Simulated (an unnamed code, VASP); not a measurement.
## One calculation of Al3Cu2, two programs

```
Al Cu
1.0
     2.74056    0.00000    0.00000
    -1.37028    2.37339    0.00000
     0.00000    0.00000   22.26576
Al Cu
6 4
Cartesian
  0.0000 1.5823 16.6993
  0.0000 1.5823 3.3399
  0.0000 1.5823 7.7930
  1.3703 0.7911 18.9259
  1.3703 0.7911 5.5664
  1.3703 0.7911 14.4727
  0.0000 1.5823 21.1525
  0.0000 1.5823 12.2462
  1.3703 0.7911 1.1133
  1.3703 0.7911 10.0196
```

Alike in both runs: task single point; functional PBE; k mesh 6 × 6 × 1; occupations gaussian, width 0.1 eV; no spin polarisation.

|  | VASP | unnamed code |
| --- | --- | --- |
| version | VASP 6.6.1 | unnamed code |
| potentials or method | VASP PAW PBE potentials, release 64 (Al, Cu_sv_GW), cutoff 820 eV | scalar-relativistic, plane waves, PAW |
| valence electrons in the cell | 94 | 94 |

```csv
,VASP,unnamed code,unnamed code less VASP
gap on the k mesh at the Fermi level (eV),none,none,-
pressure (GPa),0.1,0.8,+0.60
"traceless stress, the component that is largest in VASP (GPa)",-5.19,-5.19,-0.001
rms of the force components (eV/Å),0.364,0.363,-0.0002
```

Atom by atom the forces differ by 0.000 eV/Å (rms over components). A gap of «none» marks a metal or a gap that the smearing closes. The functional is the same, so the differences come from potentials, cutoffs and numerics.

The k mesh is coarse, so the values compare programs but aren't converged.

Time and hardware:

|  | VASP | unnamed code |
| --- | --- | --- |
| wall time | not given | 4 s |
| run on | 1 core | 1 thread |
| processor | Intel Xeon Platinum 8175M (Skylake/Cascade Lake) | Arm Neoverse V2 |
| launch command | `mpirun -np 1 vasp_std > vasp.out` | `dft run input.yaml --threads 1 --pin off --max-ram 2560MiB --backend cpu --events-out ev --progress --plain --runs-dir out` |

Each run was timed once on a host shared with other jobs, which can slow it. A run may also have computed things that aren't shown. The unnamed code was a development build. These times show the scale of the cost.
